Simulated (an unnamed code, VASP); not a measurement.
## TaGe3W2 in VASP and in the unnamed code

```
CELL_PARAMETERS angstrom
3.71422 0.00000 0.00000
0.00000 3.71422 0.00000
0.00000 0.00000 7.56385
ATOMIC_POSITIONS crystal
Ta 0.50000 0.50000 0.00000
Ge 0.00000 0.00000 0.00000
Ge 0.50000 0.00000 0.62271
Ge 0.00000 0.50000 0.37729
W 0.50000 0.00000 0.26446
W 0.00000 0.50000 0.73554
```

Change from the starting cell: species swapped into the Mn3CoAs2 type (P-4m2, No. 115).

Alike in both runs: functional PBE; k mesh 4 × 4 × 4; occupations gaussian, width 0.1 eV; no spin polarisation.

The unnamed code relaxed the structure, and its values are those at the end. VASP's run is a single point on that final structure, the one shown.

```csv
,VASP,unnamed code
version,VASP 6.6.1,unnamed code
potentials or method,"VASP PAW PBE potentials, release 64 (Ta_pv, Ge_d, W_sv)","scalar-relativistic, plane waves, PAW"
plane-wave cutoff (eV),520,420
valence electrons in the cell,81,83
```

VASP gave:

```
gap on the k mesh at the Fermi level (eV) : none
pressure (GPa)                            : -0.1
rms of the force components (eV/Å)        : 0.010
```

Question: What did the unnamed code give for the same quantities?

Answer: gap on the k mesh at the Fermi level (eV): none; pressure (GPa): -0.3; rms of the force components (eV/Å): 0.008.

A gap of «none» marks a metal or a gap that the smearing closes. VASP's potentials hold 81 valence electrons a cell and the unnamed code's 83, so a difference there can come from the potentials and not from the codes.

The k mesh is coarse, so the values compare programs but aren't converged. Neither program's run includes spin-orbit coupling.

Run times:

|  | VASP | unnamed code |
| --- | --- | --- |
| wall time | not given | 87 s |
| run on | 1 core | 1 thread |
| processor | Intel Xeon Platinum 8488C (Sapphire Rapids) | Arm Neoverse V2 |
| launch command | `mpirun -np 1 vasp_std > vasp.out` | `dft run input.yaml --threads 1 --pin off --max-ram 2560MiB --backend cpu --events-out ev --progress --plain --runs-dir out` |

Each time is that of a single run on a host shared with other jobs, which can slow it. The unnamed code's time covers its whole relaxation, of 10 steps. The unnamed code was a development build. These times show the scale of the cost.
